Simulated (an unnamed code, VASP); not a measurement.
## Two plane-wave programs on CdTe

```
Cd Te
1.0
     0.01600    3.26173    3.22273
     3.26173    0.01600    3.22273
     3.27773    3.27773    0.00000
Cd Te
1 1
Direct
  0.00098 0.00098 0.99902
  0.24902 0.24902 0.25098
```

Alike in both runs: task single point; functional HSE06; k mesh 4 × 4 × 4; no spin polarisation.

```csv
,VASP,unnamed code
version,VASP 6.6.1,unnamed code
potentials or method,"VASP PAW PBE potentials, release 64 (Cd, Te), cutoff 400 eV","scalar-relativistic, plane waves, PAW"
occupations,"gaussian, width 0.01 eV",fixed
valence electrons in the cell,18,36
```

The unnamed code gave:

```
gap on the k mesh at the Fermi level (eV) : 1.60
least direct gap on the mesh (eV)         : 1.60
```

Task: Estimate VASP's values.

Result: gap on the k mesh at the Fermi level (eV): 1.51; least direct gap on the mesh (eV): 1.51.

VASP's potentials hold 18 valence electrons a cell and the unnamed code's 36, so a difference there can come from the potentials and not from the codes.

The k mesh is coarse, so the values compare programs but aren't converged. Spin-orbit coupling is off throughout.

Cost of the runs:

- unnamed code: 31 s of wall time on 4 threads of an Intel Xeon Platinum 8259CL (Skylake/Cascade Lake), started by `dft run input.yaml --threads 4 --pin off --max-ram 10240MiB --backend cpu --events-out ev --progress --plain --runs-dir out`.

Each time is that of a single run on a host shared with other jobs, which can slow it. A time includes anything else that the run computed. The unnamed code was a development build. These times show the scale of the cost.
